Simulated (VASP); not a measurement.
The system is WS2.

```
W S
1.0
     3.15320    0.00000    0.00000
    -1.57660    2.73075    0.00000
     0.00000    0.00000   12.07654
W S
2 4
Direct
  0.33333 0.66667 0.25000
  0.66667 0.33333 0.75000
  0.33333 0.66667 0.62206
  0.66667 0.33333 0.12206
  0.33333 0.66667 0.87794
  0.66667 0.33333 0.37794
```

This cell differs from its parent crystal: z stretched by -2 %.

```yaml
Program: VASP 6.6.1
Task: relaxation of the atoms
Functional: PBE
Potentials_or_basis: VASP PAW PBE potentials, release 64 (W_sv, S)
Cutoff: 520 eV
k_mesh: 16 × 16 × 4
Occupations: fermi-dirac, width 0.02 eV
Spin: collinear spin
Starting_moments: "[2.0, 2.0, 0.0, 0.0, 0.0, 0.0] μB"
```

At the start: pressure 7.7 GPa; volume 17.33 Å³/atom.

Problem. How do energy, volume and symmetry change on relaxing?

Solution. Over 3 steps the energy falls by 5.9 meV/atom at a fixed cell; space group P6_3/mmc (No. 194, to 0.1 Å) before and after; moment 0.00 μB per cell.

The path:
```tsv
step	energy change (eV)	largest force (eV/Å)	pressure (GPa)
1	0.0000	0.6236	7.66
2	-0.0353	0.0283	4.33
3	-0.0354	0.0008	4.48
```

Final structure:
```
CELL_PARAMETERS angstrom
3.15320 0.00000 0.00000
-1.57660 2.73075 0.00000
0.00000 0.00000 12.07654
ATOMIC_POSITIONS crystal
W 0.33333 0.66667 0.25000
W 0.66667 0.33333 0.75000
S 0.33333 0.66667 0.61968
S 0.66667 0.33333 0.11968
S 0.33333 0.66667 0.88032
S 0.66667 0.33333 0.38032
```

Caveat: the cell differs from its parent crystal (z stretched by -2 %); this functional lacks dispersion, which binds layers or chains, so the pressure and a relaxed spacing across them are unreliable.

Time and hardware: the PBE relaxation behind this (6 atoms in its input) needed 91 s of wall time on 8 MPI ranks of Intel Xeon 6975P-C (Granite Rapids). Launch command: `mpirun -np 8 vasp_std > vasp.out`. The host was shared with other jobs, which can slow a run.
